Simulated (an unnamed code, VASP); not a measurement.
MgGe3N in VASP and in the unnamed code

Contents of INCAR:

```
ALGO = Normal
EDIFF = 1E-6
EDIFFG = -0.01
ENCUT = 600
GGA = PE
IBRION = 2
ISIF = 3
ISMEAR = 0
LASPH = T
LCHARG = F
LREAL = F
LWAVE = F
NELM = 80
NSW = 100
PREC = Accurate
SIGMA = 0.1
```

KPOINTS

```
k-points
0
Gamma
  6 6 6
```

Contents of POSCAR:

```
MgGe3N
1.0
    3.4706152277      2.0037606360      2.1436801836
   -3.4706152277      2.0037606360      2.1436801836
    0.0000000000     -4.0075212720      2.1436801836
Mg Ge N
1 3 1
Direct
    0.9238080190      0.9238080190      0.9238080190
    0.8409813603      0.3747772513      0.3747772513
    0.3747772513      0.8409813603      0.3747772513
    0.3747772513      0.3747772513      0.8409813603
    0.6106201482      0.6106201482      0.6106201482
```

Input for the unnamed code:

```yaml
crystal:
  lattice:
    - [3.4706152277, 2.003760636, 2.1436801836]
    - [-3.4706152277, 2.003760636, 2.1436801836]
    - [0.0, -4.007521272, 2.1436801836]
  atoms:
    - { symbol: Mg, position: [0.923808019, 0.923808019, 0.923808019] }
    - { symbol: Ge, position: [0.8409813603, 0.3747772513, 0.3747772513] }
    - { symbol: Ge, position: [0.3747772513, 0.8409813603, 0.3747772513] }
    - { symbol: Ge, position: [0.3747772513, 0.3747772513, 0.8409813603] }
    - { symbol: "N", position: [0.6106201482, 0.6106201482, 0.6106201482] }
basis:
  ecutwfc: 420
kpoints:
  mp_grid: { grid: [6, 6, 6] }
hamiltonian:
  xc: pbe
scf:
  occupations: { method: gaussian, width: 0.1 }
output:
  forces: true
  stress: true
  eigenvalues: true
relax:
  adjacent_minimum: "off"
  f_tol: 0.01
  max_steps: 80
  cell: { stress_tol: 0.05 }
```

Change from the starting cell: species swapped into the KClO3 type (R3m, No. 160).

Alike in both runs: task relaxation of cell and atoms; functional PBE; k mesh 6 × 6 × 6; occupations gaussian, width 0.1 eV; no spin polarisation.

|  | VASP | unnamed code |
| --- | --- | --- |
| version | VASP 6.6.1 | unnamed code |
| potentials or method | VASP PAW PBE potentials, release 64 (Mg, Ge_d, N) | scalar-relativistic, plane waves, PAW |
| plane-wave cutoff (eV) | 600 | 420 |
| valence electrons in the cell | 49 | 57 |

The unnamed code gave:

| Property | Result |
| --- | --- |
| gap on the k mesh at the Fermi level, each at its own relaxed structure (eV) | none |
| relaxed volume (Å³/atom) | 17.90 |
| relaxed length of the cell vector where the two differ most in proportion (Å) | 4.545 |

**Question.** Estimate VASP's values.

**Answer.** gap on the k mesh at the Fermi level, each at its own relaxed structure (eV): none; relaxed volume (Å³/atom): 17.86; relaxed length of the cell vector where the two differ most in proportion (Å): 4.542.

A gap of «none» marks a metal or a gap that the smearing closes. VASP's potentials hold 49 valence electrons a cell and the unnamed code's 57, so a difference there can come from the potentials and not from the codes.

Run times:

|  | VASP | unnamed code |
| --- | --- | --- |
| wall time | not given | 45 s |
| run on | 1 core | 1 thread |
| processor | AMD EPYC 9R14 (Zen 4) | Intel Xeon at 2.5 GHz (Skylake/Cascade Lake) |
| launch command | `mpirun -np 1 vasp_std > vasp.out` | `dft run input.yaml --threads 1 --pin off --max-ram 2560MiB --backend cpu --events-out ev --progress --plain --runs-dir out` |

Each time is that of a single run on a shared host, so it is rough. The unnamed code's time covers its whole relaxation, of 3 steps. The unnamed code was a development build. These times show the scale of the cost.
